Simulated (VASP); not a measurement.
A run of VASP 6.6.1:

INCAR

```
SYSTEM = Al16O24F
PREC     = Accurate       ! precision mode
ENCUT    = 520            ! plane-wave cutoff, eV
EDIFF    = 1E-6           ! SCF threshold, eV
ISMEAR   = -1             ! smearing method
SIGMA    = 0.01           ! smearing width, eV
LREAL    = Auto         
LASPH    = .TRUE.         ! aspherical terms in the spheres
NELM     = 120            ! most SCF steps
ALGO     = Normal         ! electronic algorithm
ISIF     = 2              ! what is computed and relaxed
LWAVE    = .FALSE.        ! write WAVECAR
LCHARG   = .FALSE.        ! write CHGCAR
GGA      = PE             ! functional
NBANDS   = 126            ! bands
NELECT   = 200.0        
GGA_COMPAT= .FALSE.
```

The input KPOINTS:

```
Automatic mesh
0
Gamma
  1 1 1
  0.25 0.25 0.25
```

POSCAR

```
Al16O24F
1.0
    2.4039417600      1.3879164200      4.3742070900
   -4.8078835200      2.7758328500      8.7484141900
    0.0000000000     -5.5516656900      8.7484141900
Al O F
16 24 1
Direct
    0.6375742354      0.3320166395      0.3287749204
    0.8529385474      0.4322843064      0.4331637616
    0.1584964815      0.0758076416      0.0606537263
    0.3308614946      0.1854127206      0.1894816584
    0.6380998129      0.3226741623      0.8172811550
    0.8595595775      0.4230764234      0.9217444946
    0.1497471019      0.0765988424      0.5791461922
    0.3498043890      0.1807731770      0.6856420381
    0.6380213729      0.8329220551      0.3229201544
    0.8514762611      0.9322666248      0.4240745639
    0.1411505899      0.5701289946      0.0780726070
    0.3384470837      0.6793960512      0.1758834549
    0.6441985312      0.8202681564      0.8227518133
    0.8489740595      0.9237944672      0.9263481184
    0.1375287993      0.5792289294      0.5711968886
    0.3517473721      0.6791658290      0.6749321702
    0.4424754000      0.0328385850      0.3768082253
    0.9419519021      0.1315346993      0.2820232591
    0.0516367400      0.3728036897      0.2566911063
    0.7307943592      0.2261725089      0.0287503931
    0.2533567699      0.2774842431      0.4801688443
    0.5142470429      0.4789096765      0.1339497312
    0.4531849144      0.0044140297      0.8776853047
    0.9587592200      0.1190272860      0.7809019413
    0.0199426534      0.3896317308      0.7060713870
    0.7419448197      0.2237167625      0.5407335211
    0.3107368125      0.2531451095      0.8872625821
    0.5409083248      0.4843563911      0.6198753886
    0.4323683044      0.5346022240      0.3743733143
    0.9240499783      0.6362738029      0.2825672418
    0.0503284923      0.8834040481      0.2183873787
    0.7476559268      0.7167329013      0.0326225821
    0.2440070312      0.7855268698      0.4695651361
    0.5435861808      0.9812439300      0.1228100464
    0.4423773339      0.5333601232      0.8722357553
    0.9402030552      0.6265443776      0.7748353312
    0.0595620525      0.8749999221      0.7211717891
    0.7443668405      0.7301602707      0.5245007513
    0.2404399442      0.7778719279      0.9735242176
    0.5608880429      0.9704940167      0.6234588122
    1.0697004712      0.3779179811      0.0492749402
```

Potentials or basis: VASP PAW PBE potentials, release 64 (Al, O, F).

The run is started by

```bash
$ cat potpaw_PBE.64/Al/POTCAR potpaw_PBE.64/O/POTCAR potpaw_PBE.64/F/POTCAR > POTCAR
$ mpirun -np 1 vasp_std > vasp.out
```

Hardware: 1 thread of Intel Xeon 8481C, with other jobs on the host.

Q: Estimate the wall time of this run.

A: Wall time 2.6 min on 1 thread of Intel Xeon 8481C, on a shared host, peak memory 0.54 GiB. Counts: scf iterations 15, k points 1.
